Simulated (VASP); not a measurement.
System: CO2, in a box.

```
C O
1.0
    12.00000    0.00000    0.00000
     0.00000   12.50000    0.00000
     0.00000    0.00000   13.00000
C O
1 2
Direct
  0.50000 0.50000 0.50000
  0.50000 0.50000 0.59005
  0.50000 0.50000 0.40995
```

Base run:

| Property | Result |
| --- | --- |
| Program | VASP 6.6.1 |
| Functional | RPBE |
| Potentials or basis | VASP PAW PBE potentials, release 64 (C, O) |
| Cutoff | 520 eV |
| k mesh | 1 × 1 × 1 |
| Occupations | gaussian, width 0.01 eV |
| Spin | no spin polarisation |

Its results: gap between the frontier levels 7.93 eV; largest force 1.070 eV/Å.

Task: The run is repeated on the same cell with these changes: functional from RPBE to PBE. What comes out?

Result: Gap between the frontier levels 8.06 eV; largest force 0.633 eV/Å.

Caveats: the PAW data sets were made with another functional, which shifts forces and pressure a little (at least some runs).

Wall-clock times with 3 atoms in the input: RPBE single point, 2.5 min; PBE single point, 2.9 min. They ran on one MPI rank of Intel Xeon 6975P-C (Granite Rapids). Launch command: `mpirun -np 1 vasp_gam > vasp.out`. This isn't a like-for-like benchmark. The hosts were shared, so the times are rough.
